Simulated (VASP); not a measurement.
A run of VASP 6.6.1 is set up as follows.

The input INCAR:

```
ALGO = Normal
EDIFF = 1E-6
ENCUT = 520
GGA = PE
ISIF = 2
ISMEAR = 0
LASPH = T
LCHARG = F
LREAL = F
LWAVE = F
NBANDS = 20
NELM = 100
PREC = Accurate
SIGMA = 0.1
```

Contents of KPOINTS:

```
k-points
0
Gamma
  14 14 16
```

Contents of POSCAR:

```
Ni2N
1.0
    3.5803280059      0.0000000000      0.0000000000
    0.0000000000      3.5803280059      0.0000000000
    0.0000000000      0.0000000000      2.7504002199
Ni N
2 1
Direct
    0.5000000000      0.0000000000      0.0000000000
    0.0000000000      0.5000000000      0.0000000000
    0.5000000000      0.5000000000      0.0000000000
```

Potentials or basis: VASP PAW PBE potentials, release 64 (Ni, N).

Launch:

```bash
$ cat potpaw_PBE.64/Ni/POTCAR potpaw_PBE.64/N/POTCAR > POTCAR
$ mpirun -np 1 vasp_std > vasp.out
```

What does it give for the band gap on the k mesh?

Zero (an odd number of electrons rules out a gap without spin polarisation).

What does it give for the pressure?

0.4 GPa.

Stress tensor (GPa, compression positive):
```
 0.61  0.00  0.00
 0.00  0.61  0.00
 0.00  0.00 -0.17
```

Caveat: the run has no spin polarisation. Spin polarisation is off, so any magnetic state and its effect on volume and gap are missing.

Run time: the PBE single point behind this (3 atoms in its input) took 73 s of wall time on one MPI rank of Intel Xeon 6975P-C (Granite Rapids). The host was shared with other jobs, which can slow a run.
